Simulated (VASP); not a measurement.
## AlGaAs2: single point with PBE

Crystal: AlGaAs2.

```
Al Ga As
1.0
     4.05840    0.00000    0.00000
     0.00000    4.05840    0.00000
     0.00000    0.00000    5.73349
Al Ga As
1 1 2
Direct
  0.50000 0.50000 0.50000
  0.00000 0.00000 0.00000
  0.50000 0.00000 0.25171
  0.00000 0.50000 0.74829
```

```
Program             : VASP 6.6.1
Task                : single point
Functional          : PBE
Potentials or basis : VASP PAW PBE potentials, release 64 (Al, Ga_d, As)
Cutoff              : 500 eV
k mesh              : 8 × 8 × 6
Occupations         : gaussian, width 0.02 eV
Spin                : no spin polarisation
```

The pressure is 0.2 GPa. The largest force is 0.006 eV/Å and the band gap on the k mesh is 0.86 eV.

Forces in eV/Å, atoms in the order of the input:
```
Al   0.000  0.000  0.000
Ga   0.000  0.000  0.000
As   0.000  0.000 -0.006
As   0.000  0.000  0.006
```

Levels at points of the mesh, in eV from the valence-band top:
| k point | band 10 | band 11 | band 12 | band 13 | band 14 | band 15 | band 16 | band 17 |
| --- | --- | --- | --- | --- | --- | --- | --- | --- |
| (0.00, 0.00, 0.00) | -2.31 | -0.04 | 0.00 | 0.00 | 0.86 | 1.58 | 2.11 | 3.97 |
| (0.50, 0.00, 0.00) | -2.97 | -2.94 | -1.05 | -0.96 | 2.84 | 3.11 | 5.49 | 5.62 |
| (0.50, 0.50, 0.00) | -2.30 | -2.30 | -2.30 | -2.29 | 1.49 | 1.52 | 1.52 | 2.47 |
| (0.00, 0.00, 0.50) | -1.53 | -1.53 | -1.34 | -1.34 | 2.04 | 2.48 | 3.40 | 3.47 |
| (0.50, 0.00, 0.50) | -1.00 | -0.97 | -0.89 | -0.87 | 0.97 | 1.92 | 4.47 | 4.49 |
| (0.50, 0.50, 0.50) | -3.25 | -3.10 | -2.91 | -2.91 | 4.48 | 4.48 | 4.60 | 5.28 |

Run time: 2.6 min on 1 thread of Intel Xeon 8259CL (shared host), peak memory 0.26 GiB.

A k mesh can miss the band edges.
